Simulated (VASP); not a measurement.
Crystal: TePb.

```
Pb Te
1.0
     0.00000    3.26784    3.26784
     3.26784    0.00000    3.26784
     3.26784    3.26784    0.00000
Pb Te
1 1
Cartesian
  0.0000 0.0000 0.0000
  3.2678 3.2678 3.2678
```

Base run:

* Program: VASP 6.6.1
* Functional: r2SCAN
* Potentials or basis: VASP PAW PBE potentials, release 64 (Pb_d, Te)
* Cutoff: 550 eV
* k mesh: 4 × 4 × 4
* Occupations: gaussian, width 0.01 eV
* Spin: no spin polarisation

Its results: band gap on the k mesh 1.09 eV, direct; pressure 0.0 GPa.

Q: The run is repeated on the same cell with these changes: functional from r2SCAN to PBE; cutoff from 550 eV to 500 eV. What comes out?

A: Band gap on the k mesh 0.80 eV, direct; pressure 0.6 GPa.

r2SCAN gives the wider gap, since meta-GGAs in the generalised Kohn-Sham scheme recover part of the derivative discontinuity.

Caveats: spin-orbit coupling is left out, which moves the levels of the heavy elements; the PAW data sets were made with another functional, which shifts forces and pressure a little (some runs).

A k mesh can miss the band edges.

Wall time of the runs with 2 atoms in the input: PBE single point, 25 s; r2SCAN single point, 2 min. They ran on one MPI rank of Intel Xeon 8259CL. Launch command: `mpirun -np 1 vasp_std > vasp.out`. Each time covers all that its run computed. The hosts were shared with other jobs, which can slow a run.
